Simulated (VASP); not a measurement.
# Zr in VASP: notebook

Runs on Zr. Level: PBEsol. Tasks: single point.

All numbers are computed with VASP 6.6.1; they aren't measurements. Logs are shortened: lines on timing, memory, paths and dates and some standing lists are left out, and cuts for length are marked.

## (1) The cell of the first run

The cell holds a slab with vacuum, 11 atoms: a = 4.980 Å, b = 4.980 Å, c = 25.164 Å, α = 90.00°, β = 90.00°, γ = 120.00°.

## (2) Single point, PBEsol

The input, INCAR:

```
ALGO = Normal ; DIPOL = 0.5 0.5 0.500
EDIFF = 1E-6 ; ENCUT = 520
GGA = PS ; IDIPOL = 3
ISIF = 2 ; ISMEAR = 0
LASPH = T ; LCHARG = F
LDIPOL = T ; LREAL = F
LWAVE = F ; NBANDS = 77
NELM = 100 ; PREC = Accurate
SIGMA = 0.1
```

The input, KPOINTS:

```
k-points
0
Gamma
  9 9 1
```

The input, POSCAR:

```
Zr
1.0
    4.9795235321      0.0000000000      0.0000000000
   -2.4897617661      4.3123938776      0.0000000000
    0.0000000000      0.0000000000     25.1644098466
Zr
11
Direct
    0.6666666667      0.3333333333      0.2994900953
    0.3333333333      0.6666666667      0.3495910088
    0.0000000000      0.0000000000      0.3599349109
    0.6666666667      0.3333333333      0.4133901406
    0.3333333333      0.6666666667      0.4685345651
    0.0000000000      0.0000000000      0.5000009512
    0.6666666667      0.3333333333      0.5314648900
    0.3333333333      0.6666666667      0.5866095311
    0.0000000000      0.0000000000      0.6400654561
    0.6666666667      0.3333333333      0.6504086649
    0.3333333333      0.6666666667      0.7005097859
```

Potentials or basis: VASP PAW PBE potentials, release 64 (Zr_sv).

Started as:

```bash
$ cat potpaw_PBE.64/Zr_sv/POTCAR > POTCAR
$ mpirun -np 1 vasp_std > vasp.out
```

OUTCAR:

```text
EDIFF = 1E-6
   ENCUT = 520
   GGA = PS
   ISIF = 2
   ISMEAR = 0
   LASPH = T
   LREAL = F
   NELM = 100
   PREC = Accurate

 ion  position               nearest neighbor table
   1  0.667  0.333  0.299-   4 2.87   2 3.14   2 3.14   2 3.14   3 3.25   3 3.25   3 3.25
   2  0.333  0.667  0.350-   3 2.89   3 2.89   3 2.89   5 2.99   1 3.14   1 3.14   1 3.14   4 3.29
                             4 3.29   4 3.29
   3  0.000  0.000  0.360-   2 2.89   2 2.89   2 2.89   4 3.17   4 3.17   4 3.17   1 3.25   1 3.25
                             1 3.25   6 3.52
   4  0.667  0.333  0.413-   1 2.87   7 2.97   3 3.17   3 3.17   3 3.17   5 3.19   5 3.19   5 3.19
                             2 3.29   2 3.29   2 3.29   6 3.61   6 3.61   6 3.61
   5  0.333  0.667  0.469-   8 2.97   6 2.98   6 2.98   6 2.98   2 2.99   4 3.19   4 3.19   4 3.19
                             7 3.28   7 3.28   7 3.28
   6  0.000  0.000  0.500-   7 2.98   7 2.98   7 2.98   5 2.98   5 2.98   5 2.98   9 3.52   3 3.52
                             8 3.61   8 3.61   8 3.61   4 3.61   4 3.61   4 3.61
   7  0.667  0.333  0.531-   4 2.97   6 2.98   6 2.98   6 2.98  10 2.99   8 3.19   8 3.19   8 3.19
                             5 3.28   5 3.28   5 3.28
   8  0.333  0.667  0.587-  11 2.87   5 2.97   9 3.17   9 3.17   9 3.17   7 3.19   7 3.19   7 3.19
                            10 3.29  10 3.29  10 3.29   6 3.61   6 3.61   6 3.61
   9  0.000  0.000  0.640-  10 2.89  10 2.89  10 2.89   8 3.17   8 3.17   8 3.17  11 3.25  11 3.25
                            11 3.25   6 3.52
  10  0.667  0.333  0.650-   9 2.89   9 2.89   9 2.89   7 2.99  11 3.14  11 3.14  11 3.14   8 3.29
                             8 3.29   8 3.29
  11  0.333  0.667  0.701-   8 2.87  10 3.14  10 3.14  10 3.14   9 3.25   9 3.25   9 3.25

  LATTYP: Found a hexagonal cell.
 ALAT       =     4.9795235321
 C/A-ratio  =     5.0535778543

  Lattice vectors:

 A1 = (   4.9795235321,   0.0000000000,   0.0000000000)
 A2 = (  -2.4897617661,   4.3123938776,   0.0000000000)
 A3 = (   0.0000000000,   0.0000000000,  25.1644098466)

Analysis of symmetry for initial positions (statically):
=====================================================================
 Subroutine PRICEL returns:
 Original cell was already a primitive cell.

 Routine SETGRP: Setting up the symmetry group for a
 hexagonal supercell.

 Subroutine GETGRP returns: Found 12 space group operations
 (whereof 12 operations were pure point group operations)
 out of a pool of 24 trial point group operations.

The static configuration has the point symmetry D_3d.

Analysis of symmetry for dynamics (positions and initial velocities):
=====================================================================
 Subroutine PRICEL returns:
 Original cell was already a primitive cell.

 Routine SETGRP: Setting up the symmetry group for a
 hexagonal supercell.

 Subroutine GETGRP returns: Found 12 space group operations
 (whereof 12 operations were pure point group operations)
 out of a pool of 24 trial point group operations.

The dynamic configuration has the point symmetry D_3d.

 Subroutine INISYM returns: Found 12 space group operations
 (whereof 12 operations are pure point group operations),
 and found     1 'primitive' translations

----------------------------------------------------------------------------------------

                                     Primitive cell

  volume of cell :     540.3722

  direct lattice vectors                    reciprocal lattice vectors
     4.979523532  0.000000000  0.000000000     0.200822427  0.115944882  0.000000000
    -2.489761766  4.312393878  0.000000000     0.000000000  0.231889764  0.000000000
     0.000000000  0.000000000 25.164409847     0.000000000  0.000000000  0.039738663

  length of vectors
     4.979523532  4.979523532 25.164409847     0.231889764  0.231889764  0.039738663

  position of ions in fractional coordinates (direct lattice)
     0.666666667  0.333333333  0.299490095
     0.333333333  0.666666667  0.349591009
     0.000000000  0.000000000  0.359934911
     0.666666667  0.333333333  0.413390141
     0.333333333  0.666666667  0.468534565
     0.000000000  0.000000000  0.500000951
     0.666666667  0.333333333  0.531464890
     0.333333333  0.666666667  0.586609531
     0.000000000  0.000000000  0.640065456
     0.666666667  0.333333333  0.650408665
     0.333333333  0.666666667  0.700509786

  ion indices of the primitive-cell ions
   primitive index   ion index
                 1           1
                 2           2
                 3           3
                 4           4
                 5           5
                 6           6
                 7           7
                 8           8
                 9           9
                10          10
                11          11

----------------------------------------------------------------------------------------

 KPOINTS: k-points

Automatic generation of k-mesh.
 Grid dimensions read from file:
 generate k-points for:    9    9    1

 Generating k-lattice:

  Cartesian coordinates                     Fractional coordinates (reciprocal lattice)
     0.022313603  0.012882765  0.000000000     0.111111111  0.000000000  0.000000000
     0.000000000  0.025765529  0.000000000     0.000000000  0.111111111  0.000000000
     0.000000000  0.000000000  0.039738663     0.000000000  0.000000000  1.000000000

  Length of vectors
     0.025765529  0.025765529  0.039738663

  Shift w.r.t. Gamma in fractional coordinates (k-lattice)
     0.000000000  0.000000000  0.000000000

 Subroutine IBZKPT returns following result:
 ===========================================

 Found     12 irreducible k-points:

 Following reciprocal coordinates:
            Coordinates               Weight
  0.000000  0.000000  0.000000      1.000000
  0.111111  0.000000  0.000000      6.000000
  0.222222 -0.000000  0.000000      6.000000
  0.333333  0.000000  0.000000      6.000000
  0.444444 -0.000000  0.000000      6.000000
  0.111111  0.111111  0.000000      6.000000
  0.222222  0.111111  0.000000     12.000000
  0.333333  0.111111  0.000000     12.000000
  0.444444  0.111111  0.000000      6.000000
  0.222222  0.222222  0.000000      6.000000
  0.333333  0.222222  0.000000     12.000000
  0.333333  0.333333  0.000000      2.000000
   k-points           NKPTS =     12   k-points in BZ     NKDIM =     12   number of bands    NBANDS=     77
   number of dos      NEDOS =    301   number of ions     NIONS =     11
   total plane-waves  NPLWV = 307200
   dimension x,y,z NGX =    40 NGY =   40 NGZ =  192
   dimension x,y,z NGXF=    80 NGYF=   80 NGZF=  384
   ions per type =              11
   NGX,Y,Z   is equivalent  to a cutoff of  13.35, 13.35, 12.68 a.u.
   NGXF,Y,Z  is equivalent  to a cutoff of  26.71, 26.71, 25.37 a.u.
 SYSTEM =  unknown system
   PREC   = accura    normal or accurate (medium, high low for compatibility)
   ISTART =      0    job   : 0-new  1-cont  2-samecut
   ICHARG =      2    charge: 1-file 2-atom 10-const
   ISPIN  =      1    spin polarized calculation?
   LNONCOLLINEAR =      F non collinear calculations
   LSORBIT =      F    spin-orbit coupling
   LASPH  =      T    aspherical Exc in radial PAW
   ENCUT  =  520.0 eV  38.22 Ry    6.18 a.u.   9.26  9.26 46.79*2*pi/ulx,y,z
   NELM   =    100;   NELMIN=  2; NELMDL= -5     # of ELM steps
   EDIFF  = 0.1E-05   stopping-criterion for ELM
   LREAL  =      F    real-space projection
   EDIFFG = 0.1E-04   stopping-criterion for IOM
   NSW    =      0    number of steps for IOM
   IBRION =     -1    ionic relax: 0-MD 1-quasi-New 2-CG
   NFREE  =      0    steps in history (QN), initial steepest desc. (CG)
   ISIF   =      2    stress and relaxation
   ISYM   =      2    0-nonsym 1-usesym 2-fastsym
   POTIM  = 0.5000    time-step for ionic-motion
   TEBEG  =    0.0;   TEEND  =   0.0 temperature during run
   PSTRESS=    0.0 pullay stress
   NELECT =     132.0000    total number of electrons
   NUPDOWN=      -1.0000    fix difference up-down
   EMIN   =  10.00;   EMAX   =-10.00  energy-range for DOS
   EFERMI =   0.00;   METHOD = LEGACY
   ISMEAR =     0;   SIGMA  =   0.10  broadening in eV -4-tet -1-fermi 0-gaus
   EFERMI_NEDOS =   21; number of points for ismear=-14 and -15
   IALGO  =     38    algorithm
   IMIX   =      4    mixing-type and parameters
     AMIX     =   0.40;   BMIX     =  1.00
     AMIX_MAG =   1.60;   BMIX_MAG =  1.00
  volume/ion in A,a.u.               =      49.12       331.51
  Fermi-wavevector in a.u.,A,eV,Ry     =   1.023376  1.933900 14.249356  1.047298
  Thomas-Fermi vector in A             =   2.157106
   LORBIT       =      0    0 simple, 1 ext, 2 COOP (PROOUT), +10 PAW based schemes
   GGA     = PS    functional components
   LHFCALC =     F    Hartree Fock is set to
   AEXX    =    0.0000 exact exchange contribution
   IVDW    =     0    specifies the selected vdW correction
   LEPSILON=     F    determine dielectric tensor
   LRPA    =     F    only Hartree local field effects (RPA)
 non-spin polarized calculation
 Gauss-broadening in eV      SIGMA  =   0.10
  energy-cutoff  :      520.00
  volume of cell :      540.37
 maximum number of plane-waves:     14577
 NGX is ok and might be reduce to    40
   NGX = 19   NGY = 19   NGZ = 93

 dipolmoment           0.000000      0.000000     -0.000000 electrons x Angstroem

 number of electron     132.0000000 magnetization

 dipolmoment           0.000000      0.000000      0.000000 electrons x Angstroem

 Free energy of the ion-electron system (eV)
  ---------------------------------------------------
  ext. energy  EPLUGINS =         0.00000000
  ---------------------------------------------------
  free energy    TOTEN  =       -94.60925811 eV

  energy without entropy =      -94.52468923  energy(sigma->0) =      -94.56697367

 E-fermi :   2.4769     XC(G=0):  -6.0021

 val. band max:        2.4608667546   @ k =   0.4444  -0.0000   0.0000
 cond. band min:       2.4830914977   @ k =   0.1111   0.1111   0.0000
 fundamental gap:      0.0222247432
 Fermi energy:         2.4769323706

 k-point     1 :       0.0000    0.0000    0.0000
  band No.  band energies     occupation
      1     -46.6795      2.00000
      2     -46.6793      2.00000
      3     -46.0461      2.00000
      4     -46.0403      2.00000
      5     -45.9583      2.00000
      6     -45.8921      2.00000
[... 69 lines left out ...]
     76       3.7976      0.00000
     77       3.7976      0.00000

 k-point     2 :       0.1111    0.0000    0.0000
  band No.  band energies     occupation
      1     -46.6790      2.00000
      2     -46.6788      2.00000
      3     -46.0398      2.00000
      4     -46.0344      2.00000
      5     -45.9541      2.00000
      6     -45.8930      2.00000
[... 69 lines left out ...]
     76       3.7181      0.00000
     77       3.9117      0.00000
[... 718 lines left out ...]
     76       3.3086      0.00000
     77       3.4865      0.00000

 k-point    12 :       0.3333    0.3333    0.0000
  band No.  band energies     occupation
      1     -46.6750      2.00000
      2     -46.6749      2.00000
      3     -45.9559      2.00000
      4     -45.9551      2.00000
      5     -45.9103      2.00000
      6     -45.9098      2.00000
[... 69 lines left out ...]
     76       3.2824      0.00000
     77       3.2825      0.00000

------------------------ aborting loop because EDIFF is reached ----------------------------------------

 vacuum level on the upper side and lower side of the slab       (xc-potential included)        -0.136        -0.136

  FORCE on cell =-STRESS in cart. coord.  units (eV):
  Direction    XX          YY          ZZ          XY          YZ          ZX
  --------------------------------------------------------------------------------------
  -------------------------------------------------------------------------------------
  Total       -4.6236382     -4.6236382      0.0071457      0.0000000      0.0000000      0.0000000
  in kB      -13.7088640    -13.7088640      0.0211866      0.0000000      0.0000000      0.0000000
  external PRESSURE =      -9.1321805 kB  Pullay stress =       0.0000000 kB

 VOLUME and BASIS-vectors are now :
 -----------------------------------------------------------------------------
  energy-cutoff  :      520.00
  volume of cell :      540.37
      direct lattice vectors                 reciprocal lattice vectors
     4.979523532  0.000000000  0.000000000     0.200822427  0.115944882  0.000000000
    -2.489761766  4.312393878  0.000000000     0.000000000  0.231889764  0.000000000
     0.000000000  0.000000000 25.164409847     0.000000000  0.000000000  0.039738663

 POSITION                                       TOTAL-FORCE (eV/Angst)
 -----------------------------------------------------------------------------------
      2.48976      1.43746      7.53649        -0.000000      0.000000     -0.003375
     -0.00000      2.87493      8.79725        -0.000000      0.000000     -0.005268
      0.00000      0.00000      9.05755         0.000000      0.000000     -0.002954
      2.48976      1.43746     10.40272        -0.000000      0.000000     -0.002252
     -0.00000      2.87493     11.79040         0.000000     -0.000000     -0.006849
      0.00000      0.00000     12.58223         0.000000      0.000000     -0.000000
      2.48976      1.43746     13.37400        -0.000000      0.000000      0.006849
     -0.00000      2.87493     14.76168         0.000000     -0.000000      0.002252
      0.00000      0.00000     16.10687         0.000000     -0.000000      0.002954
      2.48976      1.43746     16.36715         0.000000     -0.000000      0.005268
     -0.00000      2.87493     17.62792        -0.000000      0.000000      0.003375
 -----------------------------------------------------------------------------------
    total drift:                                0.000000     -0.000000     -0.006466

  FREE ENERGIE OF THE ION-ELECTRON SYSTEM (eV)
  ---------------------------------------------------
  free  energy   TOTEN  =       -94.6092581092 eV

  energy  without entropy=      -94.5246892321  energy(sigma->0) =      -94.56697367

 vacuum level on the upper side and lower side of the slab         5.539         5.539
```

Run time: 26 min. Hardware: 1 thread of Intel Xeon Platinum 8259CL at 2.50GHz (Skylake/Cascade Lake), shared host; peak memory 0.82 GiB.

What came out:

```yaml
Free_energy: -94.6093 eV
Largest_force: 0.007 eV/Å
Band_gap_on_the_k_mesh: zero (band 66 reaches 2.65 eV, above the bottom of band 67 at 2.28 eV)
```

Forces in eV/Å, atoms in the order of the input:
```
Zr   0.000  0.000 -0.003
Zr   0.000  0.000 -0.005
Zr   0.000  0.000 -0.003
Zr   0.000  0.000 -0.002
Zr   0.000  0.000 -0.007
Zr   0.000  0.000  0.000
Zr   0.000  0.000  0.007
Zr   0.000  0.000  0.002
Zr   0.000  0.000  0.003
Zr   0.000  0.000  0.005
Zr   0.000  0.000  0.003
```

Caveat: the PAW data sets were made with another functional, which shifts forces and pressure a little.

## (3) Single point, PBEsol

The input, INCAR:

```
SYSTEM = Zr
PREC = Accurate
ENCUT = 520
EDIFF = 1E-6
ISMEAR = 0
SIGMA = 0.1
LREAL = .False.
LASPH = .True.
NELM = 100
ALGO = Normal
ISIF = 2
LWAVE = .False.
LCHARG = .True.
LDIPOL = .True.
IDIPOL = 3
DIPOL = 0.5 0.5 0.500
GGA = PS
LELF = .True.
LVHAR = .True.
LVACPOTAV = .True.
NBANDS = 77
```

The input, KPOINTS:

```
Automatic mesh
0
Gamma
  9 9 1
  0 0 0
```

The input, POSCAR:

```
Zr
1.0
    4.9795235321      0.0000000000      0.0000000000
   -2.4897617661      4.3123938776      0.0000000000
    0.0000000000      0.0000000000     25.1644098466
Zr
11
Direct
    0.6666666667      0.3333333333      0.2980399718
    0.3333333333      0.6666666667      0.3384319774
    0.0000000000      0.0000000000      0.3788239831
    0.6666666667      0.3333333333      0.4192159887
    0.3333333333      0.6666666667      0.4596079944
    0.0000000000      0.0000000000      0.5000000000
    0.6666666667      0.3333333333      0.5403920056
    0.3333333333      0.6666666667      0.5807840113
    0.0000000000      0.0000000000      0.6211760169
    0.6666666667      0.3333333333      0.6615680226
    0.3333333333      0.6666666667      0.7019600282
```

Potentials or basis: VASP PAW PBE potentials, release 64 (Zr_sv).

Started as:

```bash
$ cat potpaw_PBE.64/Zr_sv/POTCAR > POTCAR
$ mpirun -np 1 vasp_std > vasp.out
```

It took 25 min on 1 thread of Intel Xeon Platinum 8259CL at 2.50GHz (Skylake/Cascade Lake), shared host; peak memory 0.8 GiB.

Results (log left out):

| Property | Result |
| --- | --- |
| Free energy | -93.5828 eV |
| Largest force | 0.968 eV/Å |
| Band gap on the k mesh | zero (band 66 reaches 2.57 eV, above the bottom of band 67 at 2.24 eV) |

Forces in eV/Å, atoms in the order of the input:
```
Zr   0.000  0.000  0.873
Zr   0.000  0.000  0.565
Zr   0.000  0.000 -0.968
Zr   0.000  0.000 -0.561
Zr   0.000  0.000 -0.053
Zr   0.000  0.000  0.000
Zr   0.000  0.000  0.053
Zr   0.000  0.000  0.561
Zr   0.000  0.000  0.968
Zr   0.000  0.000 -0.565
Zr   0.000  0.000 -0.873
```

Levels at points of the mesh, in eV from the Fermi level:
| k point | band 62 | band 63 | band 64 | band 65 | band 66 | band 67 | band 68 | band 69 | band 70 | band 71 |
| --- | --- | --- | --- | --- | --- | --- | --- | --- | --- | --- |
| (0.00, 0.00, 0.00) | -0.54 | -0.49 | -0.49 | -0.28 | -0.28 | -0.07 | -0.07 | -0.04 | 0.06 | 0.06 |

Caveat: the PAW data sets were made with another functional, which shifts forces and pressure a little.
